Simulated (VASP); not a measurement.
Wanted: the native input for a VASP 6.6.1 run.

```
Task                   : single point
Functional             : PBE
Potentials or basis    : VASP PAW PBE potentials, release 64 (Ta_pv, N)
Cutoff                 : 520 eV
k mesh                 : 15 × 15 × 8
Occupations            : gaussian, width 0.15 eV
Spin                   : no spin polarisation
Dipole correction      : no
Further INCAR settings : ALGO = Fast; EDIFF = 1e-07; NBANDS = 24
```

The structure of TaN lies in POSCAR:

```
TaN
1.0
    3.5065409906      0.0000000000      0.0000000000
   -1.7532704953      2.6273036568      0.0000000000
    0.0000000000      0.0000000000      5.6449359399
Ta N
2 2
Direct
    0.3333333333      0.6666666667      0.0304880884
    0.6666666667      0.3333333333      0.5304880884
    0.3333333333      0.6666666667      0.3545119116
    0.6666666667      0.3333333333      0.8545119116
```

This cell differs from its parent crystal: strain +e along x and -e along y +0.0750, strain +e along z and -e/2 along x and y -0.0750.

The input as run:

INCAR

```
PREC = Accurate ; ENCUT = 520
EDIFF = 1E-7 ; ISMEAR = 0
SIGMA = 0.15 ; LREAL = False
LASPH = True ; NELM = 100
ALGO = Fast ; ISIF = 2
LWAVE = False ; LCHARG = False
GGA = PE ; NBANDS = 24
```

KPOINTS

```
regular mesh
0
Gamma
  15 15 8
```

Potentials or basis: VASP PAW PBE potentials, release 64 (Ta_pv, N).

Command:

```console
$ cat potpaw_PBE.64/Ta_pv/POTCAR potpaw_PBE.64/N/POTCAR > POTCAR
$ mpirun -np 1 vasp_std > vasp.out
```

Results of the run:

* Pressure: 16.8 GPa
* Largest force: 3.581 eV/Å
* Band gap on the k mesh: zero (bands 16 and 17 overlap by 1.21 eV)

Caveat: the cell differs from its parent crystal (strain +e along x and -e along y +0.0750, strain +e along z and -e/2 along x and y -0.0750); the stress differs along the axes, from -17 to 52 GPa; spin-orbit coupling is left out, which moves the levels of the heavy elements; forces of over 1 eV/Å act on the atoms, so gaps and moduli don't describe the material at rest.

Wall time 8.9 min on 1 thread of Oxide Virtual Turin-like Processor, on a shared host, peak memory 0.4 GiB.
